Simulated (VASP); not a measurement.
Wanted: the native input for a VASP 6.6.1 run.

- Task: single point
- Functional: PBE
- Potentials or basis: VASP PAW PBE potentials, release 64 (Al, Cl)
- Cutoff: 400 eV
- k mesh: 1 × 1 × 1
- Occupations: fermi-dirac, width 0.1 eV
- Spin: no spin polarisation
- Dipole correction: no
- Further INCAR settings: ALGO = Normal; EDIFF = 1e-06; NBANDS = 64; NELMDL = -8

The structure of Al27Cl lies in POSCAR:

```
Al27Cl
1.0
    8.5913470000      0.0000000000      0.0000000000
    0.0000000000      8.5913470000      0.0000000000
    0.0000000000      0.0000000000     15.0500000000
Al Cl
27 1
Direct
    0.0000000000      0.0000000000      0.0664451827
    0.3333353897      0.0000000000      0.0664451827
    0.6666707793      0.0000000000      0.0664451827
    0.0000000000      0.3333353897      0.0664451827
    0.3333353897      0.3333353897      0.0664451827
    0.6666707793      0.3333353897      0.0664451827
    0.0000000000      0.6666707793      0.0664451827
    0.3333353897      0.6666707793      0.0664451827
    0.6666707793      0.6666707793      0.0664451827
    0.1633853225      0.1759095518      0.1906046512
    0.4930891512      0.1736631054      0.1949501661
    0.8350494981      0.1583686470      0.2027774086
    0.1658878404      0.4982222229      0.2015614618
    0.5145526074      0.4938340868      0.2004252492
    0.8425104934      0.4888057717      0.1953953488
    0.1696125183      0.8131204571      0.2029900332
    0.4921230629      0.8198132377      0.2088770764
    0.8357595148      0.8232934835      0.1951561462
    0.0126173463      0.0160626733      0.3254551495
    0.3552644306      0.0173313917      0.3451561462
    0.6769485623     -0.0061922770      0.3282059801
   -0.0349421342      0.3485716501      0.3300930233
    0.3299366211      0.3248617475      0.3325581395
    0.6501425213      0.3298784230      0.3467707641
   -0.0135252365      0.6520281395      0.3323388704
    0.3437179292      0.6572776073      0.3290564784
    0.6759242759      0.6645756480      0.3277541528
    0.3685452351      0.8201507866      0.4615880399
```

One way to write it, as run:

INCAR

```
SYSTEM = Al27Cl
PREC = Accurate
ENCUT = 400
EDIFF = 1E-6
ISMEAR = -1
SIGMA = 0.1
LREAL = .FALSE.
LASPH = .TRUE.
NELM = 120
ALGO = Normal
ISIF = 2
LWAVE = .FALSE.
LCHARG = .TRUE.
GGA = PE
LELF = .TRUE.
LVHAR = .TRUE.
NBANDS = 64
GGA_COMPAT = .FALSE.
NELMDL = -8
```

KPOINTS

```
Automatic mesh
0
G
  1 1 1
  0 0 0
```

Potentials or basis: VASP PAW PBE potentials, release 64 (Al, Cl).

The run is started by

```console
$ cat potpaw_PBE.64/Al/POTCAR potpaw_PBE.64/Cl/POTCAR > POTCAR
$ mpirun -np 1 vasp_gam > vasp.out
```

Results of the run:

```
Largest force : 0.933 eV/Å
```

Caveat: the k points lie up to 0.73 Å⁻¹ apart; there is no dipole correction, which matters where the two faces differ.

Wall time 110 s on 1 thread of Intel Xeon 8481C, on a shared host, peak memory 0.63 GiB.
